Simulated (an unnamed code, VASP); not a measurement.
# Two plane-wave programs on MgO

File INCAR:

```
PREC = Accurate ; ENCUT = 600
EDIFF = 1E-6 ; ISMEAR = 0
SIGMA = 0.1 ; LREAL = False
LASPH = True ; NELM = 120
ALGO = Normal ; ISIF = 2
LWAVE = False ; LCHARG = True
LELF = True ; LVHAR = True
NBANDS = 16 ; GGA_COMPAT = False
```

KPOINTS

```
Automatic mesh
0
Gamma
  6 6 4
```

Contents of POSCAR:

```
MgO
1.0
    2.9420219319      0.0000000000      0.0000000000
    0.0000000000      2.9420219319      0.0000000000
    0.0000000000      0.0000000000      4.1606473400
Mg O
2 2
Direct
    0.0000000000      0.0000000000      0.0000000000
    0.5000000000      0.5000000000      0.5000000000
    0.5000000000      0.5000000000      0.0000000000
    0.0000000000      1.0000000000      0.5000000000
```

Input for the unnamed code:

```yaml
crystal:
  lattice:
    - [2.9420219319, 0.0, 0.0]
    - [0.0, 2.9420219319, 0.0]
    - [0.0, 0.0, 4.16064734]
  atoms:
    - { symbol: Mg, position: [0.0, 0.0, 0.0] }
    - { symbol: O, position: [0.5, 0.5, 0.0] }
    - { symbol: Mg, position: [0.5, 0.5, 0.5] }
    - { symbol: O, position: [0.0, 1.0, 0.5] }
basis:
  ecutwfc: 420
kpoints:
  mp_grid: { grid: [6, 6, 4] }
hamiltonian:
  xc: lda
  pseudopotentials: { kind: paw, paw: { folder: soft_1 } }
scf:
  occupations: { method: gaussian, width: 0.1 }
output:
  forces: true
  stress: true
  eigenvalues: true
```

Alike in both runs: task single point; functional LDA; k mesh 6 × 6 × 4; occupations gaussian, width 0.1 eV; no spin polarisation.

|  | VASP | unnamed code |
| --- | --- | --- |
| version | VASP 6.6.1 | unnamed code |
| potentials or method | VASP PAW LDA potentials, release 64 (Mg, O), cutoff 600 eV | scalar-relativistic, plane waves, PAW |
| valence electrons in the cell | 16 | 32 |

```tsv
	VASP	unnamed code	unnamed code less VASP
gap on the k mesh at the Fermi level (eV)	5.03	5.03	+0.003
least direct gap on the mesh (eV)	5.03	5.03	+0.003
pressure (GPa)	-2.2	0.0	+2.17
```

LDA's correlation is that of Perdew and Zunger in VASP and of Perdew and Wang (1992) in the unnamed code. VASP's potentials hold 16 valence electrons a cell and the unnamed code's 32, so a difference there can come from the potentials and not from the codes.

Run times:

- unnamed code: 0.43 s of wall time on 4 threads of an Intel Xeon Platinum 8488C (Sapphire Rapids), started by `dft run input.yaml --threads 4 --pin off --max-ram 12288MiB --backend cpu --events-out ev --progress --plain --runs-dir out`.

Each run was timed once on a shared host, so it is rough. A run may also have computed things that aren't shown. The unnamed code was a development build. These times show the scale of the cost.
